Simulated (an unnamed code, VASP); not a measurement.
One calculation of SnO, two programs

```xyz
4
Lattice="3.7675 0.0000 0.0000 0.0000 3.7675 0.0000 0.0000 0.0000 4.6580" Properties=species:S:1:pos:R:3 pbc="T T T"
Sn    0.0000    1.8838    1.1444
Sn    1.8838    0.0000    3.5137
O     0.0000    0.0000    0.0000
O     1.8838    1.8838    0.0000
```

Alike in both runs: functional LDA; k mesh 12 × 12 × 10; occupations gaussian, width 0.1 eV; no spin polarisation.

The unnamed code relaxed the structure, and its values are those at the end. VASP's run is a single point on that final structure, the one shown.

|  | VASP | unnamed code |
| --- | --- | --- |
| version | VASP 6.6.1 | unnamed code |
| potentials or method | VASP PAW LDA potentials, release 64 (Sn_d, O) | scalar-relativistic, plane waves, PAW |
| plane-wave cutoff (eV) | 520 | 420 |
| valence electrons in the cell | 40 | 40 |

VASP gave:

- gap on the k mesh at the Fermi level (eV): none
- pressure (GPa): 0.3
- rms of the force components (eV/Å): 0.046

Question: What did the unnamed code give for the same quantities?

Answer: gap on the k mesh at the Fermi level (eV): none; pressure (GPa): 0.0; rms of the force components (eV/Å): 0.000.

LDA's correlation is that of Perdew and Zunger in VASP and of Perdew and Wang (1992) in the unnamed code. A gap of «none» marks a metal or a gap that the smearing closes.

How long it took:

|  | unnamed code | VASP |
| --- | --- | --- |
| wall time | 85 s | not given |
| run on | 1 thread | 1 core |
| processor | Intel Xeon at 2.7 GHz | Intel Xeon Platinum 8259CL (Skylake/Cascade Lake) |
| launch command | `dft run input.yaml --threads 1 --pin off --max-ram 3072MiB --backend cpu --events-out ev --progress --plain --runs-dir out` | `mpirun -np 1 vasp_std > vasp.out` |

Each time is that of a single run on a host shared with other jobs, which can slow it. The unnamed code's time covers its whole relaxation, of 4 steps. The unnamed code was a development build.
